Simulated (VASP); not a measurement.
# TiO2 (C2/m) in VASP: notebook

Aim: see how the results for TiO2 move with the level of theory and the settings. Levels: RPBE, revPBE, BLYP. Tasks: single point.

All numbers are computed with VASP 6.6.1; they aren't measurements. Logs are shortened: lines on timing, memory, paths and dates and some standing lists are left out, and cuts for length are marked.

**1. The cell of the first run**

The structure is monoclinic, space group C2/m (No. 12). Conventional cell: a = 12.056 Å, b = 3.690 Å, c = 6.481 Å, α = 90.00°, β = 106.95°, γ = 90.00°. Ti (site symmetry m) has 6 O at 1.83 to 2.12 Å within 2.4 Å. Ti (site symmetry m) has 6 O at 1.74 to 2.29 Å within 2.3 Å. Within 2.5 Å of O (site symmetry m) lie 3 Ti at 1.90 to 1.99 Å and 2 O at 2.47 Å. Within 2.7 Å of O (site symmetry m) lie 4 Ti at 1.92 to 2.29 Å and 5 O at 2.47 to 2.65 Å. Within 2.3 Å of O (site symmetry m) lie 2 Ti at 1.74 to 1.83 Å. Within 2.5 Å of O (site symmetry m) lie 3 Ti at 1.83 to 2.12 Å and 1 O at 2.49 Å.

**2. Single point, RPBE**

File INCAR:

```
SYSTEM = TiO2
ALGO = Normal ; EDIFF = 1E-6
ENCUT = 520 ; GGA = RP
ISIF = 2 ; ISMEAR = -1
LASPH = .True. ; LCHARG = .True.
LELF = .True. ; LREAL = .False.
LVHAR = .True. ; LWAVE = .False.
NBANDS = 60 ; NELM = 60
PREC = Accurate ; SIGMA = 0.05
```

File KPOINTS:

```
k-points
0
Gamma
  8 8 4
  0 0 0
```

File POSCAR:

```
TiO2
1.0
    6.0279587373     -1.8450195788      0.0000000000
    6.0279587373      1.8450195788      0.0000000000
   -1.8889614683      0.0000000000      6.1997680296
Ti O
4 8
Direct
    0.9000710000      0.9000710000      0.2896020000
    0.1952860000      0.1952860000      0.2837620000
    0.0999290000      0.0999290000      0.7103980000
    0.8047140000      0.8047140000      0.7162380000
    0.3619310000      0.3619310000      0.2933970000
    0.2634885000      0.2634885000      0.6525000000
    0.8671885000      0.8671885000      0.9952910000
    0.7365115000      0.7365115000      0.3475000000
    0.9416475000      0.9416475000      0.6300210000
    0.1328115000      0.1328115000      0.0047090000
    0.6380690000      0.6380690000      0.7066030000
    0.0583525000      0.0583525000      0.3699790000
```

Potentials or basis: VASP PAW PBE potentials, release 64 (Ti_sv, O).

Run with:

```sh
$ cat potpaw_PBE.64/Ti_sv/POTCAR potpaw_PBE.64/O/POTCAR > POTCAR
$ mpirun -np 1 vasp_std > vasp.out
```

OUTCAR:

```text
SYSTEM = TiO2
   EDIFF = 1E-6
   ENCUT = 520
   GGA = RP
   ISIF = 2
   ISMEAR = -1
   LASPH = .True.
   LREAL = .False.
   NELM = 60
   PREC = Accurate

 ion  position               nearest neighbor table
   1  0.900  0.900  0.290-  12 1.83   7 1.83   5 1.90   5 1.90   8 2.11   9 2.12
   2  0.195  0.195  0.284-  10 1.74  12 1.89   8 1.92   8 1.92   5 1.99   6 2.29
   3  0.100  0.100  0.710-   9 1.83  10 1.83  11 1.90  11 1.90   6 2.11  12 2.12
   4  0.805  0.805  0.716-   7 1.74   9 1.89   6 1.92   6 1.92  11 1.99   8 2.29
   5  0.362  0.362  0.293-   1 1.90   1 1.90   2 1.99
   6  0.263  0.263  0.653-   4 1.92   4 1.92   3 2.11   2 2.29
   7  0.867  0.867  0.995-   4 1.74   1 1.83
   8  0.737  0.737  0.347-   2 1.92   2 1.92   1 2.11   4 2.29
   9  0.942  0.942  0.630-   3 1.83   4 1.89   1 2.12
  10  0.133  0.133  0.005-   2 1.74   3 1.83
  11  0.638  0.638  0.707-   3 1.90   3 1.90   4 1.99
  12  0.058  0.058  0.370-   1 1.83   2 1.89   3 2.12

  LATTYP: Found a base centered monoclinic cell.
 ALAT       =    12.0559174746
 B/A-ratio  =     0.3060770087
 C/A-ratio  =     0.5375907333
 COS(beta)  =    -0.2914546970

  Lattice vectors:

 A1 = (   6.0279587373,  -1.8450195788,   0.0000000000)
 A2 = (   6.0279587373,   1.8450195788,   0.0000000000)
 A3 = (  -1.8889614683,   0.0000000000,   6.1997680296)

Analysis of symmetry for initial positions (statically):
=====================================================================
 Subroutine PRICEL returns:
 Original cell was already a primitive cell.

 Routine SETGRP: Setting up the symmetry group for a
 base centered monoclinic supercell.

 Subroutine GETGRP returns: Found  4 space group operations
 (whereof  4 operations were pure point group operations)
 out of a pool of  4 trial point group operations.

The static configuration has the point symmetry C_2h.

Analysis of symmetry for dynamics (positions and initial velocities):
=====================================================================
 Subroutine PRICEL returns:
 Original cell was already a primitive cell.

 Routine SETGRP: Setting up the symmetry group for a
 base centered monoclinic supercell.

 Subroutine GETGRP returns: Found  4 space group operations
 (whereof  4 operations were pure point group operations)
 out of a pool of  4 trial point group operations.

The dynamic configuration has the point symmetry C_2h.

 Subroutine INISYM returns: Found  4 space group operations
 (whereof  4 operations are pure point group operations),
 and found     1 'primitive' translations

----------------------------------------------------------------------------------------

                                     Primitive cell

  volume of cell :     137.9039

  direct lattice vectors                    reciprocal lattice vectors
     6.027958737 -1.845019579  0.000000000     0.082946819 -0.270999834  0.025272453
     6.027958737  1.845019579  0.000000000     0.082946819  0.270999834  0.025272453
    -1.888961468  0.000000000  6.199768030     0.000000000  0.000000000  0.161296357

  length of vectors
     6.303997445  6.303997445  6.481149516     0.284534324  0.284534324  0.161296357

  position of ions in fractional coordinates (direct lattice)
     0.900071000  0.900071000  0.289602000
     0.195286000  0.195286000  0.283762000
     0.099929000  0.099929000  0.710398000
     0.804714000  0.804714000  0.716238000
     0.361931000  0.361931000  0.293397000
     0.263488500  0.263488500  0.652500000
     0.867188500  0.867188500  0.995291000
     0.736511500  0.736511500  0.347500000
     0.941647500  0.941647500  0.630021000
     0.132811500  0.132811500  0.004709000
     0.638069000  0.638069000  0.706603000
     0.058352500  0.058352500  0.369979000

  ion indices of the primitive-cell ions
   primitive index   ion index
                 1           1
                 2           2
                 3           3
                 4           4
                 5           5
                 6           6
                 7           7
                 8           8
                 9           9
                10          10
                11          11
                12          12

----------------------------------------------------------------------------------------

 KPOINTS: k-points

Automatic generation of k-mesh.
 Grid dimensions read from file:
 generate k-points for:    8    8    4

 Generating k-lattice:

  Cartesian coordinates                     Fractional coordinates (reciprocal lattice)
     0.010368352 -0.033874979  0.003159057     0.125000000  0.000000000  0.000000000
     0.010368352  0.033874979  0.003159057     0.000000000  0.125000000  0.000000000
     0.000000000  0.000000000  0.040324089     0.000000000  0.000000000  0.250000000

  Length of vectors
     0.035566791  0.035566791  0.040324089

  Shift w.r.t. Gamma in fractional coordinates (k-lattice)
     0.000000000  0.000000000  0.000000000

 Subroutine IBZKPT returns following result:
 ===========================================

 Found     78 irreducible k-points:

 Following reciprocal coordinates:
            Coordinates               Weight
  0.000000  0.000000  0.000000      1.000000
  0.125000  0.000000  0.000000      4.000000
  0.250000  0.000000  0.000000      4.000000
  0.375000  0.000000  0.000000      4.000000
  0.500000  0.000000  0.000000      2.000000
  0.125000  0.125000  0.000000      2.000000
[... 16 lines left out ...]
  0.125000  0.000000  0.250000      4.000000
  0.250000  0.000000  0.250000      4.000000
 [... further k-points ...]
   k-points           NKPTS =     78   k-points in BZ     NKDIM =     78   number of bands    NBANDS=     60
   number of dos      NEDOS =    301   number of ions     NIONS =     12
   total plane-waves  NPLWV = 110592
   dimension x,y,z NGX =    48 NGY =   48 NGZ =   48
   dimension x,y,z NGXF=    96 NGYF=   96 NGZF=   96
   ions per type =               4   8
   NGX,Y,Z   is equivalent  to a cutoff of  12.66, 12.66, 12.31 a.u.
   NGXF,Y,Z  is equivalent  to a cutoff of  25.32, 25.32, 24.62 a.u.
 SYSTEM =  TiO2
   PREC   = accura    normal or accurate (medium, high low for compatibility)
   ISTART =      0    job   : 0-new  1-cont  2-samecut
   ICHARG =      2    charge: 1-file 2-atom 10-const
   ISPIN  =      1    spin polarized calculation?
   LNONCOLLINEAR =      F non collinear calculations
   LSORBIT =      F    spin-orbit coupling
   LASPH  =      T    aspherical Exc in radial PAW
   ENCUT  =  520.0 eV  38.22 Ry    6.18 a.u.  11.72 11.72 12.05*2*pi/ulx,y,z
   NELM   =     60;   NELMIN=  2; NELMDL= -5     # of ELM steps
   EDIFF  = 0.1E-05   stopping-criterion for ELM
   LREAL  =      F    real-space projection
   EDIFFG = 0.1E-04   stopping-criterion for IOM
   NSW    =      0    number of steps for IOM
   IBRION =     -1    ionic relax: 0-MD 1-quasi-New 2-CG
   NFREE  =      0    steps in history (QN), initial steepest desc. (CG)
   ISIF   =      2    stress and relaxation
   ISYM   =      2    0-nonsym 1-usesym 2-fastsym
   POTIM  = 0.5000    time-step for ionic-motion
   TEBEG  =    0.0;   TEEND  =   0.0 temperature during run
   PSTRESS=    0.0 pullay stress
   NELECT =      96.0000    total number of electrons
   NUPDOWN=      -1.0000    fix difference up-down
   EMIN   =  10.00;   EMAX   =-10.00  energy-range for DOS
   EFERMI =   0.00;   METHOD = LEGACY
   ISMEAR =    -1;   SIGMA  =   0.05  broadening in eV -4-tet -1-fermi 0-gaus
   EFERMI_NEDOS =   21; number of points for ismear=-14 and -15
   IALGO  =     38    algorithm
   IMIX   =      4    mixing-type and parameters
     AMIX     =   0.40;   BMIX     =  1.00
     AMIX_MAG =   1.60;   BMIX_MAG =  1.00
  volume/ion in A,a.u.               =      11.49        77.55
  Fermi-wavevector in a.u.,A,eV,Ry     =   1.450907  2.741817 28.642061  2.105132
  Thomas-Fermi vector in A             =   2.568465
   LORBIT       =      0    0 simple, 1 ext, 2 COOP (PROOUT), +10 PAW based schemes
   GGA     = RP    functional components
   LHFCALC =     F    Hartree Fock is set to
   AEXX    =    0.0000 exact exchange contribution
   IVDW    =     0    specifies the selected vdW correction
   LEPSILON=     F    determine dielectric tensor
   LRPA    =     F    only Hartree local field effects (RPA)
 non-spin polarized calculation
  energy-cutoff  :      520.00
  volume of cell :      137.90
 maximum number of plane-waves:      3738
   NGX = 23   NGY = 23   NGZ = 25

 number of electron      95.9999985 magnetization

 Free energy of the ion-electron system (eV)
  ---------------------------------------------------
  ext. energy  EPLUGINS =         0.00000000
  ---------------------------------------------------
  free energy    TOTEN  =      -102.52415511 eV

  energy without entropy =     -102.52415511  energy(sigma->0) =     -102.52415511

 E-fermi :   4.4505     XC(G=0): -10.2762

 val. band max:        3.1738803679   @ k =  -0.3750   0.2500   0.5000
 cond. band min:       6.1536634333   @ k =   0.0000   0.0000   0.0000
 fundamental gap:      2.9797830654
 Fermi energy:         4.4505130986

 k-point     1 :       0.0000    0.0000    0.0000
  band No.  band energies     occupation
      1     -52.8761      2.00000
      2     -52.8602      2.00000
      3     -52.7762      2.00000
      4     -52.7685      2.00000
      5     -29.2917      2.00000
      6     -29.2324      2.00000
[... 52 lines left out ...]
     59       8.4403      0.00000
     60       8.7019      0.00000

 k-point     2 :       0.1250    0.0000    0.0000
  band No.  band energies     occupation
      1     -52.8752      2.00000
      2     -52.8596      2.00000
      3     -52.7758      2.00000
      4     -52.7686      2.00000
      5     -29.2885      2.00000
      6     -29.2308      2.00000
[... 1383 lines left out ...]
      4     -52.7687      2.00000
      5     -29.2799      2.00000
      6     -29.2284      2.00000
[... 52 lines left out ...]
     59       8.1520      0.00000
     60       8.2051      0.00000

 [... further k-points ...]

------------------------ aborting loop because EDIFF is reached ----------------------------------------

  FORCE on cell =-STRESS in cart. coord.  units (eV):
  Direction    XX          YY          ZZ          XY          YZ          ZX
  --------------------------------------------------------------------------------------
  -------------------------------------------------------------------------------------
  Total       14.8883045     14.4703711     15.5576036      0.0000000      0.0000000      0.2141137
  in kB      172.9733270    168.1177481    180.7492891      0.0000000      0.0000000      2.4875871
  external PRESSURE =     173.9467881 kB  Pullay stress =       0.0000000 kB

 VOLUME and BASIS-vectors are now :
 -----------------------------------------------------------------------------
  energy-cutoff  :      520.00
  volume of cell :      137.90
      direct lattice vectors                 reciprocal lattice vectors
     6.027958737 -1.845019579  0.000000000     0.082946819 -0.270999834  0.025272453
     6.027958737  1.845019579  0.000000000     0.082946819  0.270999834  0.025272453
    -1.888961468  0.000000000  6.199768030     0.000000000  0.000000000  0.161296357

 POSITION                                       TOTAL-FORCE (eV/Angst)
 -----------------------------------------------------------------------------------
     10.30413      0.00000      1.79547        -0.157249      0.000000      0.122889
      1.81834      0.00000      1.75926        -0.058384      0.000000      0.311877
     -0.13718      0.00000      4.40430         0.157249      0.000000     -0.122889
      8.34862      0.00000      4.44051         0.058384      0.000000     -0.311877
      3.80919      0.00000      1.81899         0.294867      0.000000     -0.002373
      1.94405      0.00000      4.04535         0.232355      0.000000     -0.015772
      8.57469      0.00000      6.17057         0.252250      0.000000      0.244946
      8.22291      0.00000      2.15442        -0.232355      0.000000      0.015772
     10.16234      0.00000      3.90598        -0.176136      0.000000      0.032837
      1.59227      0.00000      0.02919        -0.252250      0.000000     -0.244946
      6.35776      0.00000      4.38077        -0.294867      0.000000      0.002373
      0.00462      0.00000      2.29378         0.176136      0.000000     -0.032837
 -----------------------------------------------------------------------------------
    total drift:                               -0.000000      0.000000      0.000000

  FREE ENERGIE OF THE ION-ELECTRON SYSTEM (eV)
  ---------------------------------------------------
  free  energy   TOTEN  =      -102.5241551082 eV

  energy  without entropy=     -102.5241551082  energy(sigma->0) =     -102.52415511
```

Run time: 37 min. Hardware: 1 thread of Intel Xeon 8259CL, shared host; peak memory 0.62 GiB.

Results:

* Free energy: -102.5242 eV
* Pressure: 17.4 GPa
* Largest force: 0.352 eV/Å
* Band gap on the k mesh: 2.98 eV (least direct gap 3.16 eV)

Forces on the atoms (eV/Å):
```
Ti  -0.157  0.000  0.123
Ti  -0.058  0.000  0.312
Ti   0.157  0.000 -0.123
Ti   0.058  0.000 -0.312
O    0.295  0.000 -0.002
O    0.232  0.000 -0.016
O    0.252  0.000  0.245
O   -0.232  0.000  0.016
O   -0.176  0.000  0.033
O   -0.252  0.000 -0.245
O   -0.295  0.000  0.002
O    0.176  0.000 -0.033
```

Stress tensor (GPa, compression positive):
```
17.30  0.00  0.25
 0.00 16.81  0.00
 0.25  0.00 18.07
```

Caveat: the cell stands under pressure; the PAW data sets were made with another functional, which shifts forces and pressure a little.

**3. Single point, revPBE**

This run uses another cell than the first one, of 12.23 Å³/atom.

File INCAR:

```
SYSTEM = TiO2
ALGO     = Normal         ! electronic algorithm
EDIFF    = 1E-7           ! SCF threshold, eV
ENCUT    = 520            ! plane-wave cutoff, eV
GGA      = RE             ! functional
ISIF     = 2              ! what is computed and relaxed
ISMEAR   = -1             ! smearing method
LASPH    = .True.         ! aspherical terms in the spheres
LCHARG   = .False.        ! write CHGCAR
LREAL    = .False.        ! projectors in reciprocal space
LWAVE    = .False.        ! write WAVECAR
NBANDS   = 60             ! bands
NELM     = 80             ! most SCF steps
PREC     = Accurate       ! precision mode
SIGMA    = 0.05           ! smearing width, eV
```

File KPOINTS:

```
k-points
0
Gamma
  6 6 3
  0 0 0
```

Changes to POSCAR since step 2:

```diff
@@ -2,5 +2,5 @@
 1.0
-    6.0279587373     -1.8450195788      0.0000000000
-    6.0279587373      1.8450195788      0.0000000000
-   -1.8889614683      0.0000000000      6.1997680296
+    6.1535771931     -1.8834685000      0.0000000000
+    6.1535771931      1.8834685000      0.0000000000
+   -1.9283261078      0.0000000000      6.3289668713
 Ti O
```

Potentials or basis: VASP PAW PBE potentials, release 64 (Ti_sv, O).

Run with:

```sh
$ cat potpaw_PBE.64/Ti_sv/POTCAR potpaw_PBE.64/O/POTCAR > POTCAR
$ mpirun -np 1 vasp_std > vasp.out
```

Wall time 8.2 min (1 thread of Intel Xeon Platinum 8259CL at 2.50GHz (Skylake/Cascade Lake), shared host); peak memory 0.44 GiB.

The run converged. Its results:

```
Free energy            : -103.7033 eV
Pressure               : 2.4 GPa
Largest force          : 0.142 eV/Å
Band gap on the k mesh : 2.78 eV (least direct gap 2.92 eV)
```

Forces on the atoms (eV/Å):
```
Ti   0.017  0.000 -0.054
Ti  -0.063  0.000 -0.127
Ti  -0.017  0.000  0.054
Ti   0.063  0.000  0.127
O    0.025  0.000 -0.016
O    0.039  0.000  0.052
O   -0.004  0.000 -0.024
O   -0.039  0.000 -0.052
O    0.010  0.000  0.052
O    0.004  0.000  0.024
O   -0.025  0.000  0.016
O   -0.010  0.000 -0.052
```

Levels at points of the mesh, in eV from the valence-band top:
```csv
k point,band 46,band 47,band 48,band 49,band 50,band 51
"(0.00, 0.00, 0.00)",-0.71,-0.32,-0.14,2.78,3.11,3.34
"(0.50, 0.00, 0.00)",-0.44,-0.18,-0.10,3.15,3.20,3.61
"(0.50, 0.50, 0.00)",-0.59,-0.36,-0.09,2.91,2.96,3.46
```

Caveat: the PAW data sets were made with another functional, which shifts forces and pressure a little. A k mesh can miss the band edges.

**4. Single point, BLYP**

This run uses another cell than the first one, of 12.23 Å³/atom.

File INCAR:

```
PREC = Accurate
ENCUT = 520
EDIFF = 1E-6
ISMEAR = -1
SIGMA = 0.05
LREAL = F
LASPH = T
NELM = 80
ALGO = Normal
ISIF = 2
LWAVE = F
LCHARG = F
GGA = B5
ALDAX = 1.0
AGGAX = 1.0
AGGAC = 1.0
ALDAC = 0.0
NBANDS = 60
```

File KPOINTS:

```
regular mesh
0
Gamma
  6 6 3
```

POSCAR is that of step 3.

Run with:

```sh
$ cat potpaw_PBE.64/Ti_sv/POTCAR potpaw_PBE.64/O/POTCAR > POTCAR
$ mpirun -np 1 vasp_std > vasp.out
```

Run time: 10 min. Hardware: 1 thread of Intel Xeon Platinum 8259CL at 2.50GHz (Skylake/Cascade Lake), shared host; peak memory 0.44 GiB.

Results (log left out):

| Property | Result |
| --- | --- |
| Free energy | -103.6046 eV |
| Pressure | 4.2 GPa |
| Largest force | 0.125 eV/Å |
| Band gap on the k mesh | 2.73 eV (least direct gap 2.88 eV) |

Forces in eV/Å, atoms in the order of the input:
```
Ti   0.037  0.000 -0.052
Ti  -0.119  0.000 -0.040
Ti  -0.037  0.000  0.052
Ti   0.119  0.000  0.040
O    0.063  0.000 -0.033
O    0.057  0.000  0.048
O    0.034  0.000  0.062
O   -0.057  0.000 -0.048
O   -0.046  0.000  0.038
O   -0.034  0.000 -0.062
O   -0.063  0.000  0.033
O    0.046  0.000 -0.038
```

Stress tensor (GPa, compression positive):
```
 4.25  0.00 -0.01
 0.00  3.89  0.00
-0.01  0.00  4.48
```

Levels at points of the mesh, in eV from the valence-band top:
```tsv
k point	band 45	band 46	band 47	band 48	band 49	band 50	band 51	band 52
(0.00, 0.00, 0.00)	-0.72	-0.71	-0.32	-0.15	2.73	3.07	3.29	3.30
(0.50, 0.00, 0.00)	-0.82	-0.44	-0.18	-0.10	3.10	3.15	3.56	3.62
(0.50, 0.50, 0.00)	-0.83	-0.59	-0.35	-0.09	2.87	2.91	3.41	3.47
```

Caveat: the cell stands under pressure; the PAW data sets were made with another functional, which shifts forces and pressure a little.

**5. Summary**

```tsv
level	cell	k mesh	gap on the mesh (eV)	pressure (GPa)	largest force (eV/Å)
RPBE	a = 6.304, b = 6.304, c = 6.481 Å, angles 106.2, 106.2, 34.0°, 12 atoms	8 × 8 × 4	2.98	17.4	0.35
revPBE	a = 6.435, b = 6.435, c = 6.616 Å, angles 106.2, 106.2, 34.0°, 12 atoms	6 × 6 × 3	2.78	2.4	0.14
BLYP	a = 6.435, b = 6.435, c = 6.616 Å, angles 106.2, 106.2, 34.0°, 12 atoms	6 × 6 × 3	2.73	4.2	0.13
```

Alike in all rows: task single point; potentials or basis VASP PAW PBE potentials, release 64 (Ti_sv, O); no spin polarisation; cutoff (eV) 520; smearing fermi-dirac 0.05 eV.

Caveats: the PAW data sets were made with another functional, which shifts forces and pressure a little; the cell stands under pressure (at least some runs).

Absolute energies hang on the potentials; compare differences alone.
